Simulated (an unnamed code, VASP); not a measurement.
## Two plane-wave programs on Tl

Contents of INCAR:

```
PREC = Accurate
ENCUT = 520
EDIFF = 1E-6
ISMEAR = -1
SIGMA = 0.1
LREAL = False
LASPH = True
NELM = 100
ALGO = Normal
ISIF = 2
LWAVE = False
LCHARG = False
GGA = CA
NBANDS = 12
```

KPOINTS

```
regular mesh
0
Gamma
  13 13 13
```

The input POSCAR:

```
Tl
1.0
    0.0000000000      2.4466597147      2.4466597147
    2.4466597147      0.0000000000      2.4466597147
    2.4466597147      2.4466597147      0.0000000000
Tl
1
Direct
    0.0000000000      0.0000000000      0.0000000000
```

Input for the unnamed code:

```yaml
crystal:
  lattice:
    - [0.0, 2.4466597147, 2.4466597147]
    - [2.4466597147, 0.0, 2.4466597147]
    - [2.4466597147, 2.4466597147, 0.0]
  atoms:
    - { symbol: Tl, position: [0.0, 0.0, 0.0] }
hamiltonian:
  xc: lda
  pseudopotentials:
    kind: paw
    paw:
      Tl: "pseudopotentials/Tl.paw"
basis:
  ecutwfc: 420
  fft_grid_basis: typed
kpoints:
  mp_grid: { grid: [13, 13, 13], shift: [0, 0, 0] }
magnetization:
  spin_polarized: false
scf:
  occupations: { method: fermi_dirac, width: 0.1 }
  lower_state_search: "off"
output:
  stress: true
```

Alike in both runs: task single point; functional LDA; k mesh 13 × 13 × 13; occupations fermi-dirac, width 0.1 eV; no spin polarisation.

|  | VASP | unnamed code |
| --- | --- | --- |
| version | VASP 6.6.1 | unnamed code |
| potentials or method | VASP PAW LDA potentials, release 64 (Tl_d), cutoff 520 eV | plane waves (420 eV) with PAW, scalar-relativistic |
| valence electrons in the cell | 13 | 13 |

|  | VASP | unnamed code | unnamed code less VASP |
| --- | --- | --- | --- |
| pressure (GPa) | -2.7 | -2.7 | -0.06 |

LDA's correlation is that of Perdew and Zunger in VASP and of Perdew and Wang (1992) in the unnamed code.

Spin-orbit coupling is off throughout.

Run times:

|  | unnamed code | VASP |
| --- | --- | --- |
| wall time | 0.84 s | not given |
| run on | 2 threads | 1 core |
| processor | Arm Neoverse V1 | AMD EPYC 7R13 (Zen 3) |
| launch command | `dft run input.yaml --threads 2 --pin off --max-ram 5120MiB --backend cpu --events-out ev --progress --plain --runs-dir out` | `mpirun -np 1 vasp_std > vasp.out` |

Each time is that of a single run on a host shared with other jobs, which can slow it. A run may also have computed things that aren't shown. The unnamed code was a development build. These times show the scale of the cost.
